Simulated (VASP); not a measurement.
# CdO (Fm-3m) in VASP: a series of runs

Runs on CdO. Level: PBE. Tasks: single point, relaxation of cell and atoms.

All numbers are computed with VASP 6.6.1; they aren't measurements. Logs are shortened: lines on timing, memory, paths and dates and some standing lists are left out, and cuts for length are marked.

### 1 The cell of the first run

Symmetry: Fm-3m, No. 225, cubic system. The conventional cell has a = 4.769 Å, b = 4.769 Å, c = 4.769 Å, α = 90.00°, β = 90.00°, γ = 90.00°. Within 3.1 Å of Cd (site symmetry m-3m) lie 6 O at 2.38 Å. O (site symmetry m-3m) has 6 Cd at 2.38 Å within 3.1 Å.

### 2 Single point, PBE

INCAR

```
  ALGO = Normal
  EDIFF = 1E-6
  ENCUT = 600
  GGA = PE
  GGA_COMPAT = F
  ISIF = 2
  ISMEAR = -1
  LASPH = T
  LCHARG = F
  LREAL = F
  LWAVE = F
  NBANDS = 16
  NELM = 120
  PREC = Accurate
  SIGMA = 0.15
```

KPOINTS

```
k-points
0
Gamma
  22 22 22
```

POSCAR

```
CdO
1.0
    0.0000000000      2.3842780551      2.3842780551
    2.3842780551      0.0000000000      2.3842780551
    2.3842780551      2.3842780551      0.0000000000
Cd O
1 1
Direct
    0.0000000000      0.0000000000      0.0000000000
    0.5000000000      0.5000000000      0.5000000000
```

Potentials or basis: VASP PAW PBE potentials, release 64 (Cd, O).

Launch:

```bash
$ cat potpaw_PBE.64/Cd/POTCAR potpaw_PBE.64/O/POTCAR > POTCAR
$ mpirun -np 1 vasp_std > vasp.out
```

OUTCAR:

```text
EDIFF = 1E-6
   ENCUT = 600
   GGA = PE
   ISIF = 2
   ISMEAR = -1
   LASPH = T
   LREAL = F
   NELM = 120
   PREC = Accurate

 ion  position               nearest neighbor table
   1  0.000  0.000  0.000-   2 2.38   2 2.38   2 2.38   2 2.38   2 2.38   2 2.38
   2  0.500  0.500  0.500-   1 2.38   1 2.38   1 2.38   1 2.38   1 2.38   1 2.38

  LATTYP: Found a face centered cubic cell.
 ALAT       =     4.7685561102

  Lattice vectors:

 A1 = (   0.0000000000,   2.3842780551,   2.3842780551)
 A2 = (   2.3842780551,   0.0000000000,   2.3842780551)
 A3 = (   2.3842780551,   2.3842780551,   0.0000000000)

Analysis of symmetry for initial positions (statically):
=====================================================================
 Subroutine PRICEL returns:
 Original cell was already a primitive cell.

 Routine SETGRP: Setting up the symmetry group for a
 face centered cubic supercell.

 Subroutine GETGRP returns: Found 48 space group operations
 (whereof 48 operations were pure point group operations)
 out of a pool of 48 trial point group operations.

The static configuration has the point symmetry O_h .

Analysis of symmetry for dynamics (positions and initial velocities):
=====================================================================
 Subroutine PRICEL returns:
 Original cell was already a primitive cell.

 Routine SETGRP: Setting up the symmetry group for a
 face centered cubic supercell.

 Subroutine GETGRP returns: Found 48 space group operations
 (whereof 48 operations were pure point group operations)
 out of a pool of 48 trial point group operations.

The dynamic configuration has the point symmetry O_h .

 Subroutine INISYM returns: Found 48 space group operations
 (whereof 48 operations are pure point group operations),
 and found     1 'primitive' translations

----------------------------------------------------------------------------------------

                                     Primitive cell

  volume of cell :      27.1082

  direct lattice vectors                    reciprocal lattice vectors
     0.000000000  2.384278055  2.384278055    -0.209707085  0.209707085  0.209707085
     2.384278055  0.000000000  2.384278055     0.209707085 -0.209707085  0.209707085
     2.384278055  2.384278055  0.000000000     0.209707085  0.209707085 -0.209707085

  length of vectors
[... 79 lines left out ...]
   LASPH  =      T    aspherical Exc in radial PAW
   ENCUT  =  600.0 eV  44.10 Ry    6.64 a.u.   6.73  6.73  6.73*2*pi/ulx,y,z
   NELM   =    120;   NELMIN=  2; NELMDL= -5     # of ELM steps
   EDIFF  = 0.1E-05   stopping-criterion for ELM
   LREAL  =      F    real-space projection
   EDIFFG = 0.1E-04   stopping-criterion for IOM
   NSW    =      0    number of steps for IOM
   IBRION =     -1    ionic relax: 0-MD 1-quasi-New 2-CG
   NFREE  =      0    steps in history (QN), initial steepest desc. (CG)
   ISIF   =      2    stress and relaxation
   ISYM   =      2    0-nonsym 1-usesym 2-fastsym
   POTIM  = 0.5000    time-step for ionic-motion
   TEBEG  =    0.0;   TEEND  =   0.0 temperature during run
   PSTRESS=    0.0 pullay stress
   NELECT =      18.0000    total number of electrons
   NUPDOWN=      -1.0000    fix difference up-down
   EMIN   =  10.00;   EMAX   =-10.00  energy-range for DOS
   EFERMI =   0.00;   METHOD = LEGACY
   ISMEAR =    -1;   SIGMA  =   0.15  broadening in eV -4-tet -1-fermi 0-gaus
   EFERMI_NEDOS =   21; number of points for ismear=-14 and -15
   IALGO  =     38    algorithm
   IMIX   =      4    mixing-type and parameters
     AMIX     =   0.40;   BMIX     =  1.00
     AMIX_MAG =   1.60;   BMIX_MAG =  1.00
  volume/ion in A,a.u.               =      13.55        91.47
  Fermi-wavevector in a.u.,A,eV,Ry     =   1.428232  2.698967 27.753799  2.039847
  Thomas-Fermi vector in A             =   2.548316
   LORBIT       =      0    0 simple, 1 ext, 2 COOP (PROOUT), +10 PAW based schemes
   GGA     = PE    functional components
   LHFCALC =     F    Hartree Fock is set to
   AEXX    =    0.0000 exact exchange contribution
   IVDW    =     0    specifies the selected vdW correction
   LEPSILON=     F    determine dielectric tensor
   LRPA    =     F    only Hartree local field effects (RPA)
 non-spin polarized calculation
  energy-cutoff  :      600.00
  volume of cell :       27.11
 maximum number of plane-waves:       934
   NGX = 13   NGY = 13   NGZ = 13

 number of electron      17.9999994 magnetization

 Free energy of the ion-electron system (eV)
  ---------------------------------------------------
  ext. energy  EPLUGINS =         0.00000000
  ---------------------------------------------------
  free energy    TOTEN  =        -7.73360769 eV

  energy without entropy =       -7.72485858  energy(sigma->0) =       -7.72923313

 E-fermi :   2.0810     XC(G=0): -11.4531

 val. band max:        2.0548991110   @ k =   0.0909   0.0000   0.0000
 cond. band min:       2.3468385061   @ k =   0.0909   0.0909   0.0000
 fundamental gap:      0.2919393951
 Fermi energy:         2.0809851636

 k-point     1 :       0.0000    0.0000    0.0000
  band No.  band energies     occupation
      1     -15.4266      2.00000
      2      -5.0029      2.00000
      3      -5.0029      2.00000
      4      -5.0029      2.00000
      5      -4.7250      2.00000
      6      -4.7250      2.00000
[... 433 lines left out ...]
      3      -5.4996      2.00000
      4      -5.4839      2.00000
      5      -4.5161      2.00000
      6      -4.5052      2.00000
[... 8 lines left out ...]
     15      22.0528      0.00000
     16      22.7687      0.00000

 [... further k-points ...]

------------------------ aborting loop because EDIFF is reached ----------------------------------------

  FORCE on cell =-STRESS in cart. coord.  units (eV):
  Direction    XX          YY          ZZ          XY          YZ          ZX
  --------------------------------------------------------------------------------------
  -------------------------------------------------------------------------------------
  Total        0.1677851      0.1677851      0.1677851     -0.0000000      0.0000000      0.0000000
  in kB        9.9166103      9.9166103      9.9166103     -0.0000000      0.0000000      0.0000000
  external PRESSURE =       9.9166103 kB  Pullay stress =       0.0000000 kB

 VOLUME and BASIS-vectors are now :
 -----------------------------------------------------------------------------
  energy-cutoff  :      600.00
  volume of cell :       27.11
      direct lattice vectors                 reciprocal lattice vectors
     0.000000000  2.384278055  2.384278055    -0.209707085  0.209707085  0.209707085
     2.384278055  0.000000000  2.384278055     0.209707085 -0.209707085  0.209707085
     2.384278055  2.384278055  0.000000000     0.209707085  0.209707085 -0.209707085

 POSITION                                       TOTAL-FORCE (eV/Angst)
 -----------------------------------------------------------------------------------
      0.00000      0.00000      0.00000        -0.000000      0.000000     -0.000000
      2.38428      2.38428      2.38428         0.000000     -0.000000      0.000000
 -----------------------------------------------------------------------------------
    total drift:                                0.000000      0.000000      0.000000

  FREE ENERGIE OF THE ION-ELECTRON SYSTEM (eV)
  ---------------------------------------------------
  free  energy   TOTEN  =        -7.7336076906 eV

  energy  without entropy=       -7.7248585787  energy(sigma->0) =       -7.72923313
```

OSZICAR:

```text
N       E                     dE             d eps       ncg     rms          rms(c)
DAV:   1     0.123219212296E+03    0.12322E+03   -0.11269E+04 11048   0.128E+03
DAV:   2    -0.584539000526E+01   -0.12906E+03   -0.11763E+03 11760   0.301E+02
DAV:   3    -0.955084573832E+01   -0.37055E+01   -0.36978E+01 13024   0.560E+01
DAV:   4    -0.956003578750E+01   -0.91900E-02   -0.91899E-02 12832   0.269E+00
DAV:   5    -0.956006268441E+01   -0.26897E-04   -0.26897E-04 13408   0.132E-01    0.998E+00
DAV:   6    -0.781565876880E+01    0.17444E+01   -0.51532E+00 14320   0.381E+01    0.873E+00
DAV:   7    -0.775406894633E+01    0.61590E-01   -0.71177E-01 11216   0.805E+00    0.430E+00
DAV:   8    -0.773649799581E+01    0.17571E-01   -0.10355E-01 11144   0.283E+00    0.703E-01
DAV:   9    -0.773349447933E+01    0.30035E-02   -0.69770E-03 12776   0.826E-01    0.122E-01
DAV:  10    -0.773356491961E+01   -0.70440E-04   -0.10149E-03 11488   0.310E-01    0.443E-02
DAV:  11    -0.773361095319E+01   -0.46034E-04   -0.54596E-05 12296   0.717E-02    0.145E-02
DAV:  12    -0.773360779936E+01    0.31538E-05   -0.71287E-06 12320   0.269E-02    0.531E-03
DAV:  13    -0.773360769058E+01    0.10878E-06   -0.47537E-07  8424   0.843E-03
   1 F= -.77336077E+01 E0= -.77292331E+01  d E =-.874911E-02
```

stdout:

```text
POSCAR found type information on POSCAR CdO
 POSCAR found :  2 types and       2 ions
 scaLAPACK will be used
 LDA part: xc-table for (Slater+PW92), standard interpolation
 POSCAR, INCAR and KPOINTS ok, starting setup
 FFT: planning ... GRIDC
 FFT: planning ... GRID_SOFT
 FFT: planning ... GRID
 WAVECAR not read
 entering main loop
```

Wall time 3 min (1 thread of Oxide Virtual Turin-like, shared host); peak memory 0.27 GiB.

Results:

```yaml
Free_energy: -7.7336 eV
Pressure: 1.0 GPa
Band_gap_on_the_k_mesh: zero (bands 9 and 10 overlap by 0.51 eV)
```

Caveat: semilocal functionals underestimate gaps, and a narrow one can read as zero.

### 3 Relaxation of cell and atoms, PBE

INCAR

```
  ALGO = Normal
  EDIFF = 1E-7
  EDIFFG = -0.001
  ENCUT = 600
  GGA = PE
  GGA_COMPAT = False
  IBRION = 2
  ISIF = 3
  ISMEAR = -1
  LASPH = True
  LCHARG = False
  LREAL = False
  LWAVE = False
  NELM = 120
  NELMIN = 4
  NSW = 80
  PREC = Accurate
  SIGMA = 0.15
```

KPOINTS is that of step 2.

POSCAR

```
CdO
1.0
    0.0000000000      2.3838323667      2.3838323667
    2.3838323667      0.0000000000      2.3838323667
    2.3838323667      2.3838323667      0.0000000000
Cd O
1 1
Direct
    0.0000000000      0.0000000000      0.0000000000
    0.5000000000      0.5000000000      0.5000000000
```

Potentials or basis: VASP PAW PBE potentials, release 64 (Cd, O).

Launch:

```bash
$ cat potpaw_PBE.64/Cd/POTCAR potpaw_PBE.64/O/POTCAR > POTCAR
$ mpirun -np 1 vasp_std > vasp.out
```

OUTCAR:

```text
EDIFF = 1E-7
   EDIFFG = -0.001
   ENCUT = 600
   GGA = PE
   IBRION = 2
   ISIF = 3
   ISMEAR = -1
   LASPH = True
   LREAL = False
   NELM = 120
   NELMIN = 4
   NSW = 80
   PREC = Accurate

 ion  position               nearest neighbor table
   1  0.000  0.000  0.000-   2 2.38   2 2.38   2 2.38   2 2.38   2 2.38   2 2.38
   2  0.500  0.500  0.500-   1 2.38   1 2.38   1 2.38   1 2.38   1 2.38   1 2.38

  LATTYP: Found a face centered cubic cell.
 ALAT       =     4.7676647334

  Lattice vectors:

 A1 = (   0.0000000000,   2.3838323667,   2.3838323667)
 A2 = (   2.3838323667,   0.0000000000,   2.3838323667)
 A3 = (   2.3838323667,   2.3838323667,   0.0000000000)

Analysis of symmetry for initial positions (statically):
=====================================================================
 Subroutine PRICEL returns:
[... 266 lines left out ...]
      5      -4.7882      2.00000
      6      -4.7882      2.00000
      7       0.4150      1.99995
      8       0.4150      1.99995
      9       0.4150      1.99995
     10       1.0363      1.99700
     11      16.4677      0.00000
     12      18.2365      0.00000
     13      18.2365      0.00000
[... 354 lines left out ...]
  band No.  band energies     occupation
      1     -14.7545      2.00000
      2      -5.8010      2.00000
      3      -5.5442      2.00000
      4      -5.5287      2.00000
      5      -4.5837      2.00000
      6      -4.5730      2.00000
      7      -2.1139      2.00000
      8       1.4234      1.96113
      9       1.5480      1.91298
     10       6.0472      0.00000
     11       8.5430      0.00000
     12      13.0970      0.00000
     13      13.3098      0.00000

 [... further k-points ...]

------------------------ aborting loop because EDIFF is reached ----------------------------------------

  FORCE on cell =-STRESS in cart. coord.  units (eV):
  Direction    XX          YY          ZZ          XY          YZ          ZX
  --------------------------------------------------------------------------------------
  -------------------------------------------------------------------------------------
  Total        0.0008405      0.0008405      0.0008405     -0.0000000     -0.0000000      0.0000000
  in kB        0.0492901      0.0492901      0.0492901     -0.0000000     -0.0000000      0.0000000
  external PRESSURE =       0.0492901 kB  Pullay stress =       0.0000000 kB
[... 17 lines left out ...]
  FREE ENERGIE OF THE ION-ELECTRON SYSTEM (eV)
  ---------------------------------------------------
  free  energy   TOTEN  =        -7.7342449409 eV

  energy  without entropy=       -7.7253304598  energy(sigma->0) =       -7.72978770

 reached required accuracy - stopping structural energy minimisation
```

CONTCAR:

```text
CdO
   1.00000000000000
    -0.0000000000000000    2.3904964435906413    2.3904964435906413
     2.3904964435906413    0.0000000000000000    2.3904964435906413
     2.3904964435906413    2.3904964435906413   -0.0000000000000000
  Cd              O
     1     1
Direct
     0.0000000000000000    0.0000000000000000    0.0000000000000000
     0.5000000000000000    0.5000000000000000    0.5000000000000000

  0.00000000E+00  0.00000000E+00  0.00000000E+00
  0.00000000E+00  0.00000000E+00  0.00000000E+00
```

Run time: 5.3 min. Hardware: 1 thread of Oxide Virtual Turin-like, shared host; peak memory 0.25 GiB.

Results:

```
Free energy                           : -7.7342 eV
Relaxed volume                        : 13.66 Å³/atom
Relaxed cell                          : a = 3.381 Å, b = 3.381 Å, c = 3.381 Å, α = 60.00°, β = 60.00°, γ = 60.00°
Space group after relaxing (to 0.1 Å) : Fm-3m (No. 225)
Energy gained by relaxing             : 0.4 meV/atom
Ionic steps                           : 3
Pressure after relaxing               : 0.0 GPa
Band gap on the k mesh                : zero (bands 9 and 10 overlap by 0.52 eV)
```

Step by step:
```csv
step,energy change (eV),largest force (eV/Å),pressure (GPa),volume (Å³)
1,0.0000,0.0000,1.08,27.09
2,-0.0005,0.0000,-0.59,27.45
3,-0.0008,0.0000,0.00,27.32
```

Final structure:
```yaml
crystal:
  lattice:
    - [0.00000, 2.39050, 2.39050]
    - [2.39050, 0.00000, 2.39050]
    - [2.39050, 2.39050, 0.00000]
  atoms:
    - { symbol: Cd, position: [0.00000, 0.00000, 0.00000] }
    - { symbol: O, position: [0.50000, 0.50000, 0.50000] }
```

Levels at points of the mesh, in eV from the Fermi level:
| k point | band 6 | band 7 | band 8 | band 9 | band 10 | band 11 | band 12 | band 13 |
| --- | --- | --- | --- | --- | --- | --- | --- | --- |
| (0.00, 0.00, 0.00) | -6.80 | -1.60 | -1.60 | -1.60 | -0.98 | 14.46 | 16.22 | 16.22 |
| (0.50, 0.00, 0.00) | -6.58 | -4.13 | -0.46 | -0.46 | 3.97 | 6.50 | 11.24 | 11.24 |
| (0.50, 0.50, 0.00) | -6.21 | -4.42 | -2.51 | -2.51 | 3.22 | 7.88 | 10.58 | 12.47 |

Caveat: semilocal functionals underestimate gaps, and a narrow one can read as zero.

The gap in the log of VASP goes by the Fermi energy; the results here count the filled bands.